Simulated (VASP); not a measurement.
**Be: relaxation of cell and atoms with PBE**

Crystal: Be.

```
CELL_PARAMETERS angstrom
2.21422 0.00000 0.00000
-1.10711 1.91757 0.00000
0.00000 0.00000 3.50000
ATOMIC_POSITIONS crystal
Be 0.33333 0.66667 0.25000
Be 0.66667 0.33333 0.75000
```

| Property | Result |
| --- | --- |
| Program | VASP 6.6.1 |
| Task | relaxation of cell and atoms |
| Functional | PBE |
| Potentials or basis | VASP PAW PBE potentials, release 64 (Be) |
| Cutoff | 600 eV |
| k mesh | 21 × 21 × 12 |
| Occupations | gaussian, width 0.1 eV |
| Spin | no spin polarisation |
| Dipole correction | no |
| Further INCAR settings | ALGO = Fast; EDIFF = 1e-06; IBRION = 2; EDIFFG = -0.005; NSW = 70; ISIF = 3 |

```json
{"Relaxed volume": "7.92 Å³/atom", "Relaxed cell": "a = 2.264 Å, b = 2.264 Å, c = 3.568 Å, α = 90.00°, β = 90.00°, γ = 120.00°", "Space group after relaxing (to 0.1 Å)": "P6_3/mmc (No. 194)", "Energy gained by relaxing": "12.5 meV/atom", "Ionic steps": "7", "Pressure after relaxing": "0.0 GPa", "Band gap on the k mesh": "zero (bands 2 and 3 overlap by 2.08 eV)"}
```

Step by step:
```csv
step,energy change (eV),largest force (eV/Å),pressure (GPa),volume (Å³)
1,0.0000,0.0000,8.66,14.86
2,-0.0248,0.0000,0.70,15.74
3,-0.0249,0.0000,-0.03,15.83
4,-0.0249,0.0000,0.13,15.81
5,-0.0250,0.0000,0.13,15.82
6,-0.0250,0.0000,0.13,15.82
7,-0.0250,0.0000,0.01,15.83
```

Final structure:
```yaml
crystal:
  lattice:
    - [2.26356, 0.00000, 0.00000]
    - [-1.13178, 1.96030, 0.00000]
    - [0.00000, 0.00000, 3.56822]
  atoms:
    - { symbol: Be, position: [0.33333, 0.66667, 0.25000] }
    - { symbol: Be, position: [0.66667, 0.33333, 0.75000] }
```

Levels at points of the mesh, in eV from the Fermi level:
| k point | band 1 | band 2 | band 3 | band 4 | band 5 | band 6 |
| --- | --- | --- | --- | --- | --- | --- |
| (0.00, 0.00, 0.00) | -11.39 | -4.49 | 1.05 | 15.96 | 15.96 | 18.80 |
| (0.00, 0.00, 0.50) | -9.23 | -9.23 | 10.63 | 10.63 | 17.60 | 17.60 |

Run time: 40 s on 1 thread of Intel(R) Xeon(R) Platinum 8559C (Emerald Rapids), with other jobs on the host, peak memory 0.15 GiB.

PBE usually gives volumes a little too large and moduli too small. Zero-point motion and thermal expansion aren't in these numbers.
